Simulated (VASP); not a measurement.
Here is a VASP 6.6.1 calculation.

Contents of INCAR:

```
SYSTEM = CuSi16
ALGO = Normal
EDIFF = 1E-6
ENCUT = 520
GGA = PE
ISIF = 2
ISMEAR = 0
LASPH = .True.
LCHARG = .True.
LELF = .True.
LREAL = Auto
LVHAR = .True.
LWAVE = .False.
NBANDS = 52
NELECT = 74.0
NELM = 80
PREC = Accurate
SIGMA = 0.02
```

The input KPOINTS:

```
k-points
0
Gamma
  2 2 2
  0 0 0
```

Contents of POSCAR:

```
CuSi16
1.0
    0.0000000000      5.4300000000      5.4300000000
    5.4300000000      0.0000000000      5.4300000000
    5.4300000000      5.4300000000      0.0000000000
Si Cu
16 1
Direct
   -0.0025383978      0.0040240331     -0.0000074586
    0.1230111418      0.1341757827      0.1194144567
   -0.0125815838     -0.0014581952      0.4947233886
    0.1260205341      0.0921625230      0.6320418969
   -0.0066069982      0.5086718232      0.0006970534
    0.1259842541      0.6152523941      0.1337593923
    0.0080174033      0.4634728361      0.5150923573
    0.1207223757      0.6148881215      0.6280404236
    0.4958168508      0.0077302947      0.0032223757
    0.6193257827      0.1347241252      0.1257977901
    0.4939381215      0.0039401473      0.5042486188
    0.6124748619      0.1341853591      0.6304612339
    0.4979858195      0.5093852670      0.0050950276
    0.6212661142      0.6341066298      0.1286933702
    0.4934152855      0.5087198895      0.5008106814
    0.6271030387      0.6152417127      0.6329776243
    0.8717598527      0.8350581952      0.3775324125
```

Potentials or basis: VASP PAW PBE potentials, release 64 (Si, Cu).

The run is started by

```sh
$ cat potpaw_PBE.64/Si/POTCAR potpaw_PBE.64/Cu/POTCAR > POTCAR
$ mpirun -np 1 vasp_std > vasp.out
```

Task: Estimate the largest force.

Result: 0.014 eV/Å.

Forces in eV/Å, atoms in the order of the input:
```
Si   0.002 -0.006  0.008
Si   0.004  0.004 -0.005
Si  -0.008  0.002  0.007
Si   0.005  0.002  0.002
Si  -0.001 -0.003 -0.004
Si  -0.004  0.004 -0.003
Si  -0.007  0.009  0.005
Si   0.001 -0.006  0.003
Si   0.001  0.001 -0.001
Si   0.006  0.005 -0.007
Si  -0.002 -0.012  0.005
Si   0.001 -0.005 -0.004
Si  -0.004  0.002  0.004
Si  -0.001  0.002  0.000
Si   0.000  0.002  0.002
Si   0.002 -0.005 -0.012
Cu   0.004  0.004 -0.001
```

Caveat: the k points lie up to 0.50 Å⁻¹ apart; the cell carries a net charge on a neutralising background, which shifts energy and pressure.

The PBE single point behind this (17 atoms in its input) took 13 min of wall time on one MPI rank of Intel Xeon 8259CL. The host was shared with other jobs, which can slow a run.
